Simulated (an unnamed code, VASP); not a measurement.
## La: VASP beside the unnamed code

```
La
1.0
     3.75000    0.00000    0.00000
    -1.87500    3.24760    0.00000
     0.00000    0.00000    6.07000
La
2
Direct
  0.33333 0.66667 0.25000
  0.66667 0.33333 0.75000
```

Alike in both runs: task single point; functional PBE; k mesh 11 × 11 × 6; occupations fermi-dirac, width 0.05 eV; non-collinear spin, spin-orbit coupling.

```csv
,VASP,unnamed code
version,VASP 6.6.1,unnamed code
potentials or method,"VASP PAW PBE potentials, release 64 (La), cutoff 520 eV",all-electron LAPW
```

The unnamed code gave:

| Property | Result |
| --- | --- |
| pressure (GPa) | 0.5 |
| traceless stress, the component that is largest in VASP (GPa) | -0.13 |

Estimate VASP's values.

pressure (GPa): 0.4; traceless stress, the component that is largest in VASP (GPa): -0.12.

The unnamed code ran all-electron here, and VASP with PAW potentials.
